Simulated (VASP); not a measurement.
Here is a VASP 6.6.1 calculation.

The input INCAR:

```
SYSTEM = Zn
ALGO = Normal ; EDIFF = 1E-6
ENCUT = 500 ; GGA = PS
GGA_COMPAT = .FALSE. ; ISIF = 2
ISMEAR = 0 ; LASPH = .TRUE.
LCHARG = .FALSE. ; LREAL = .FALSE.
LWAVE = .FALSE. ; NBANDS = 12
NELM = 120 ; PREC = Accurate
SIGMA = 0.1
```

Contents of KPOINTS:

```
k-points
0
G
  9 9 8
  0 0 0
```

The input POSCAR:

```
Zn
1.0
    2.6709001415      0.0000000000      0.0000000000
   -1.3354500708      2.3130673735      0.0000000000
    0.0000000000      0.0000000000      2.4956223197
Zn
1
Direct
    0.0000000000      0.0000000000      0.0000000000
```

Potentials or basis: VASP PAW PBE potentials, release 64 (Zn).

Launch:

```sh
$ cat potpaw_PBE.64/Zn/POTCAR > POTCAR
$ mpirun -np 1 vasp_std > vasp.out
```

Predict the pressure.

2.4 GPa.

Predict the band gap on the k mesh.

zero (bands 6 and 7 overlap by 6.83 eV).

Stress tensor (GPa, compression positive):
```
-0.09  0.00  0.00
 0.00 -0.09  0.00
 0.00  0.00  7.47
```

Caveat: the stress differs along the axes, from -0 to 7 GPa; the PAW data sets were made with another functional, which shifts forces and pressure a little.

Run time: the PBEsol single point behind this needed 6.9 s on one MPI rank of Intel Xeon 8481C. The host was shared with other jobs.
